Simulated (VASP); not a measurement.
# Te (Pm-3m) in VASP: single point with PBE

Aim: the single point of Te with PBE.

Everything below comes from runs of VASP 6.6.1. Logs are shortened: lines on timing, memory, paths and dates and some standing lists are left out, and cuts for length are marked.

### 1 The cell of the first run

The structure is cubic, space group Pm-3m (No. 221). The conventional cell has a = 3.202 Å, b = 3.202 Å, c = 3.202 Å, α = 90.00°, β = 90.00°, γ = 90.00°. Te (site symmetry m-3m) has 6 Te at 3.20 Å within 4.2 Å.

This isn't the form of Te at room conditions, which is trigonal, of chains.

### 2 Single point, PBE

POSCAR reads:

```
Te
1.0
    3.2024557246      0.0000000000      0.0000000000
    0.0000000000      3.2024557246      0.0000000000
    0.0000000000      0.0000000000      3.2024557246
Te
1
Direct
    0.0000000000      0.0000000000      0.0000000000
```

INCAR.step1 reads:

```
ALGO = Normal ; EDIFF = 1E-6
ENCUT = 520 ; GGA = PE
ISIF = 2 ; ISMEAR = -1
LASPH = True ; LCHARG = True
LREAL = False ; LWAVE = False
NBANDS = 9 ; NELM = 60
PREC = Accurate ; SIGMA = 0.08
```

KPOINTS.step1 reads:

```
k-points
0
Gamma
  12 12 12
```

INCAR.step2 reads:

```
ALGO = Normal ; EDIFF = 1E-6
ENCUT = 520 ; GGA = PE
ICHARG = 11 ; ISIF = 2
ISMEAR = -5 ; LASPH = True
LCHARG = False ; LORBIT = 11
LREAL = False ; LWAVE = False
NEDOS = 2001 ; NELM = 60
PREC = Accurate ; SIGMA = 0.08
```

KPOINTS.step2 reads:

```
k-points
0
Gamma
  18 18 18
```

Potentials or basis: VASP PAW PBE potentials, release 64 (Te).

Command:

```
cat potpaw_PBE.64/Te/POTCAR > POTCAR
cp INCAR.step1 INCAR
cp KPOINTS.step1 KPOINTS
mpirun -np 1 vasp_std > vasp.out
cp INCAR.step2 INCAR
cp KPOINTS.step2 KPOINTS
mpirun -np 1 vasp_std > vasp.out
```

OUTCAR:

```text
EDIFF = 1E-6
   ENCUT = 520
   GGA = PE
   ICHARG = 11
   ISIF = 2
   ISMEAR = -5
   LASPH = True
   LORBIT = 11
   LREAL = False
   NELM = 60
   PREC = Accurate

 ion  position               nearest neighbor table
   1  0.000  0.000  0.000-

  LATTYP: Found a simple cubic cell.
 ALAT       =     3.2024557246

  Lattice vectors:

 A1 = (   3.2024557246,   0.0000000000,   0.0000000000)
 A2 = (   0.0000000000,   3.2024557246,   0.0000000000)
 A3 = (   0.0000000000,   0.0000000000,   3.2024557246)

Analysis of symmetry for initial positions (statically):
=====================================================================
 Subroutine PRICEL returns:
 Original cell was already a primitive cell.

 Routine SETGRP: Setting up the symmetry group for a
 simple cubic supercell.

 Subroutine GETGRP returns: Found 48 space group operations
 (whereof 48 operations were pure point group operations)
 out of a pool of 48 trial point group operations.

The static configuration has the point symmetry O_h .

Analysis of symmetry for dynamics (positions and initial velocities):
=====================================================================
 Subroutine PRICEL returns:
 Original cell was already a primitive cell.

 Routine SETGRP: Setting up the symmetry group for a
 simple cubic supercell.

 Subroutine GETGRP returns: Found 48 space group operations
 (whereof 48 operations were pure point group operations)
 out of a pool of 48 trial point group operations.

The dynamic configuration has the point symmetry O_h .

 Subroutine INISYM returns: Found 48 space group operations
 (whereof 48 operations are pure point group operations),
 and found     1 'primitive' translations

----------------------------------------------------------------------------------------

                                     Primitive cell

  volume of cell :      32.8435

  direct lattice vectors                    reciprocal lattice vectors
     3.202455725  0.000000000  0.000000000     0.312260367  0.000000000  0.000000000
     0.000000000  3.202455725  0.000000000     0.000000000  0.312260367  0.000000000
     0.000000000  0.000000000  3.202455725     0.000000000  0.000000000  0.312260367

  length of vectors
     3.202455725  3.202455725  3.202455725     0.312260367  0.312260367  0.312260367

  position of ions in fractional coordinates (direct lattice)
     0.000000000  0.000000000  0.000000000

  ion indices of the primitive-cell ions
   primitive index   ion index
                 1           1

----------------------------------------------------------------------------------------

 KPOINTS: k-points

Automatic generation of k-mesh.
 Grid dimensions read from file:
 generate k-points for:   18   18   18

 Generating k-lattice:

  Cartesian coordinates                     Fractional coordinates (reciprocal lattice)
     0.017347798  0.000000000  0.000000000     0.055555556  0.000000000  0.000000000
     0.000000000  0.017347798  0.000000000     0.000000000  0.055555556  0.000000000
     0.000000000  0.000000000  0.017347798     0.000000000  0.000000000  0.055555556

  Length of vectors
     0.017347798  0.017347798  0.017347798

  Shift w.r.t. Gamma in fractional coordinates (k-lattice)
     0.000000000  0.000000000  0.000000000

 TETIRR: Found   2900 inequivalent tetrahedra from    34992

 Subroutine IBZKPT returns following result:
 ===========================================

 Found    220 irreducible k-points:

 Following reciprocal coordinates:
            Coordinates               Weight
  0.000000  0.000000  0.000000      1.000000
  0.055556  0.000000  0.000000      6.000000
  0.111111  0.000000  0.000000      6.000000
  0.166667  0.000000  0.000000      6.000000
  0.222222  0.000000  0.000000      6.000000
  0.277778  0.000000  0.000000      6.000000
[... 16 lines left out ...]
  0.277778  0.111111  0.000000     24.000000
  0.333333  0.111111  0.000000     24.000000
 [... further k-points ...]
   k-points           NKPTS =    220   k-points in BZ     NKDIM =    220   number of bands    NBANDS=      7
   number of dos      NEDOS =   2001   number of ions     NIONS =      1
   total plane-waves  NPLWV =  13824
   dimension x,y,z NGX =    24 NGY =   24 NGZ =   24
   dimension x,y,z NGXF=    48 NGYF=   48 NGZF=   48
   ions per type =               1
   NGX,Y,Z   is equivalent  to a cutoff of  12.46, 12.46, 12.46 a.u.
   NGXF,Y,Z  is equivalent  to a cutoff of  24.92, 24.92, 24.92 a.u.
 SYSTEM =  unknown system
   PREC   = accura    normal or accurate (medium, high low for compatibility)
   ISTART =      0    job   : 0-new  1-cont  2-samecut
   ICHARG =     11    charge: 1-file 2-atom 10-const
   ISPIN  =      1    spin polarized calculation?
   LNONCOLLINEAR =      F non collinear calculations
   LSORBIT =      F    spin-orbit coupling
   LASPH  =      T    aspherical Exc in radial PAW
   ENCUT  =  520.0 eV  38.22 Ry    6.18 a.u.   5.95  5.95  5.95*2*pi/ulx,y,z
   NELM   =     60;   NELMIN=  2; NELMDL=  0     # of ELM steps
   EDIFF  = 0.1E-05   stopping-criterion for ELM
   LREAL  =      F    real-space projection
   EDIFFG = 0.1E-04   stopping-criterion for IOM
   NSW    =      0    number of steps for IOM
   IBRION =     -1    ionic relax: 0-MD 1-quasi-New 2-CG
   NFREE  =      0    steps in history (QN), initial steepest desc. (CG)
   ISIF   =      2    stress and relaxation
   ISYM   =      2    0-nonsym 1-usesym 2-fastsym
   POTIM  = 0.5000    time-step for ionic-motion
   TEBEG  =    0.0;   TEEND  =   0.0 temperature during run
   PSTRESS=    0.0 pullay stress
   NELECT =       6.0000    total number of electrons
   NUPDOWN=      -1.0000    fix difference up-down
   EMIN   =  10.00;   EMAX   =-10.00  energy-range for DOS
   EFERMI =   0.00;   METHOD = LEGACY
   ISMEAR =    -5;   SIGMA  =   0.08  broadening in eV -4-tet -1-fermi 0-gaus
   EFERMI_NEDOS =   21; number of points for ismear=-14 and -15
   IALGO  =     38    algorithm
   IMIX   =      4    mixing-type and parameters
     AMIX     =   0.40;   BMIX     =  1.00
     AMIX_MAG =   1.60;   BMIX_MAG =  1.00
  volume/ion in A,a.u.               =      32.84       221.64
  Fermi-wavevector in a.u.,A,eV,Ry     =   0.928914  1.755393 11.740208  0.862881
  Thomas-Fermi vector in A             =   2.055141
   LORBIT       =     11    0 simple, 1 ext, 2 COOP (PROOUT), +10 PAW based schemes
   GGA     = PE    functional components
   LHFCALC =     F    Hartree Fock is set to
   AEXX    =    0.0000 exact exchange contribution
   IVDW    =     0    specifies the selected vdW correction
   LEPSILON=     F    determine dielectric tensor
   LRPA    =     F    only Hartree local field effects (RPA)
 non-spin polarized calculation
 Fermi weights with tetrahedron method with Bloechl corrections
  energy-cutoff  :      520.00
  volume of cell :       32.84
 maximum number of plane-waves:       912
 NGX is ok and might be reduce to    24

 number of electron       6.0000001 magnetization

 Free energy of the ion-electron system (eV)
  ---------------------------------------------------
  ext. energy  EPLUGINS =         0.00000000
  ---------------------------------------------------
  free energy    TOTEN  =        -3.09979469 eV

  energy without entropy =       -3.09979469  energy(sigma->0) =       -3.09979469

 E-fermi :   6.3923     XC(G=0):  -9.2622

 val. band max:        6.4441304448   @ k =   0.3889   0.1667   0.1667
 cond. band min:       6.2922669383   @ k =   0.1111   0.1111   0.0000
 fundamental gap:     -0.1518635065
 Fermi energy:         6.3922799999

 k-point     1 :       0.0000    0.0000    0.0000
  band No.  band energies     occupation
      1      -7.1892      2.00000
      2       7.5607      0.00000
      3       7.5607      0.00000
      4       7.5607      0.00000
      5      12.4279      0.00000
      6      12.4279      0.00000
      7      12.8543      0.00000

 k-point     2 :       0.0556    0.0000    0.0000
  band No.  band energies     occupation
      1      -7.1532      2.00000
      2       7.1192     -0.10735
      3       7.5932      0.00000
      4       7.5932      0.00000
      5      12.4615      0.00000
      6      12.6621      0.00000
      7      13.1741      0.00000

 k-point     3 :       0.1111    0.0000    0.0000
  band No.  band energies     occupation
      1      -7.0462      2.00000
      2       6.1284      1.61814
      3       7.6888      0.00000
      4       7.6888      0.00000
      5      12.5617      0.00000
      6      12.8453      0.00000
      7      14.3157      0.00000

 k-point     4 :       0.1667    0.0000    0.0000
  band No.  band energies     occupation
      1      -6.8723      2.00000
      2       4.9782      2.00000
      3       7.8413      0.00000
      4       7.8413      0.00000
      5      12.7262      0.00000
      6      13.0529      0.00000
      7      15.7963      0.00000

 k-point     5 :       0.2222    0.0000    0.0000
  band No.  band energies     occupation
      1      -6.6394      2.00000
      2       3.8362      2.00000
      3       8.0402      0.00000
      4       8.0402      0.00000
      5      12.9505      0.00000
      6      13.3317      0.00000
      7      17.3300      0.00000

 k-point     6 :       0.2778    0.0000    0.0000
  band No.  band energies     occupation
      1      -6.3614      2.00000
      2       2.7780      2.00000
      3       8.2684      0.00000
      4       8.2684      0.00000
      5      13.2258      0.00000
      6      13.6882      0.00000
      7      18.4319      0.00000

 k-point     7 :       0.3333    0.0000    0.0000
  band No.  band energies     occupation
      1      -6.0619      2.00000
      2       1.8548      2.00000
      3       8.5021      0.00000
      4       8.5021      0.00000
      5      13.5353      0.00000
      6      14.1244      0.00000
      7      18.0701      0.00000
[... 121 lines left out ...]
 k-point    20 :       0.1111    0.1111    0.0000
  band No.  band energies     occupation
      1      -6.9030      2.00000
      2       6.2333      1.87988
      3       6.2923      0.79614
      4       7.8167      0.00000
      5      12.8371      0.00000
      6      14.3160      0.00000
      7      14.5263      0.00000

 k-point    21 :       0.1667    0.1111    0.0000
  band No.  band energies     occupation
      1      -6.7291      2.00000
      2       5.1139      2.00000
      3       6.4253      0.69223
      4       7.9691      0.00000
      5      13.0185      0.00000
      6      14.5578      0.00000
      7      15.8457      0.00000

 k-point    22 :       0.2222    0.1111    0.0000
  band No.  band energies     occupation
      1      -6.4960      2.00000
      2       3.9735      2.00000
      3       6.6376      0.43377
      4       8.1676      0.00000
      5      13.2626      0.00000
      6      14.7245      0.00000
      7      16.9428      0.00000

 k-point    23 :       0.2778    0.1111    0.0000
  band No.  band energies     occupation
      1      -6.2178      2.00000
      2       2.9159      2.00000
      3       6.8858      0.13320
      4       8.3955      0.00000
      5      13.5643      0.00000
      6      14.8466      0.00000
      7      16.7105      0.00000

 k-point    24 :       0.3333    0.1111    0.0000
  band No.  band energies     occupation
      1      -5.9181      2.00000
      2       1.9929      2.00000
      3       7.1456     -0.06625
      4       8.6287      0.00000
      5      13.9056      0.00000
      6      14.7874      0.00000
      7      16.3909      0.00000

 [... further k-points ...]

------------------------ aborting loop because EDIFF is reached ----------------------------------------

  FORCE on cell =-STRESS in cart. coord.  units (eV):
  Direction    XX          YY          ZZ          XY          YZ          ZX
  --------------------------------------------------------------------------------------
  -------------------------------------------------------------------------------------
  Total       -0.0499575     -0.0499575     -0.0499575     -0.0000000     -0.0000000      0.0000000
  in kB       -2.4370364     -2.4370364     -2.4370364     -0.0000000     -0.0000000      0.0000000
  external PRESSURE =      -2.4370364 kB  Pullay stress =       0.0000000 kB

 VOLUME and BASIS-vectors are now :
 -----------------------------------------------------------------------------
  energy-cutoff  :      520.00
  volume of cell :       32.84
      direct lattice vectors                 reciprocal lattice vectors
     3.202455725  0.000000000  0.000000000     0.312260367  0.000000000  0.000000000
     0.000000000  3.202455725  0.000000000     0.000000000  0.312260367  0.000000000
     0.000000000  0.000000000  3.202455725     0.000000000  0.000000000  0.312260367

 POSITION                                       TOTAL-FORCE (eV/Angst)
 -----------------------------------------------------------------------------------
      0.00000      0.00000      0.00000         0.000000      0.000000      0.000000
 -----------------------------------------------------------------------------------
    total drift:                               -0.000000      0.000000     -0.000000

  FREE ENERGIE OF THE ION-ELECTRON SYSTEM (eV)
  ---------------------------------------------------
  free  energy   TOTEN  =        -3.0997946900 eV

  energy  without entropy=       -3.0997946900  energy(sigma->0) =       -3.09979469

 total charge

# of ion       s       p       d       tot
------------------------------------------
    1        1.441   1.771   0.043   3.255
```

It took 35 s on 1 thread of Intel Xeon Platinum 8375C at 2.90GHz (Ice Lake), shared host; peak memory 0.17 GiB.

What came out:

- Valence electrons inside the program's atomic spheres: Te 3.25

Caveat: spin-orbit coupling is left out, which moves the levels of the heavy elements.
